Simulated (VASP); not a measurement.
A run of VASP 6.6.1 is set up as follows.

The input INCAR:

```
SYSTEM = NaTmI4
  PREC = Accurate
  ENCUT = 500
  EDIFF = 1E-6
  ISMEAR = 0
  SIGMA = 0.1
  LREAL = .FALSE.
  LASPH = .TRUE.
  NELM = 200
  ALGO = Normal
  ISIF = 2
  LWAVE = .FALSE.
  LCHARG = .FALSE.
  GGA = PE
  NBANDS = 31
  GGA_COMPAT = .FALSE.
  LMAXMIX = 6
```

KPOINTS

```
regular mesh
0
G
  6 6 4
  0 0 0
```

POSCAR

```
NaTmI4
1.0
    5.8191128075      0.0000000000      0.0000000000
   -2.9095564037      5.0394995187      0.0000000000
    0.0000000000      0.0000000000      9.6243675011
Na Tm I
1 1 4
Direct
    0.0000000000      0.0000000000      0.5000000000
    0.0000000000      0.0000000000      0.0000000000
    0.3333333333      0.6666666667      0.0000000000
    0.6666666667      0.3333333333      0.0000000000
    0.3333333333      0.6666666667      0.5000000000
    0.6666666667      0.3333333333      0.5000000000
```

Potentials or basis: VASP PAW PBE potentials, release 64 (Na_pv, Tm_3, I), 4f in core.

Run with:

```console
$ cat potpaw_PBE.64/Na_pv/POTCAR potpaw_PBE.64/Tm_3/POTCAR potpaw_PBE.64/I/POTCAR > POTCAR
$ mpirun -np 1 vasp_std > vasp.out
```

(1) Predict the pressure.

(2) What does it give for the band gap on the k mesh?

Results:

(1) 0.1 GPa.

(2) zero (bands 22 and 23 overlap by 0.64 eV).

Caveat: spin-orbit coupling is left out, which moves the levels of the heavy elements; the 4f electrons are frozen in the core, so they carry no moment and show no levels; the run has no spin polarisation.

Cost: the PBE single point behind this (6 atoms in its input) needed 3.4 min of wall time on one MPI rank of Intel Xeon Platinum 8488C (Sapphire Rapids). The host was shared with other jobs.
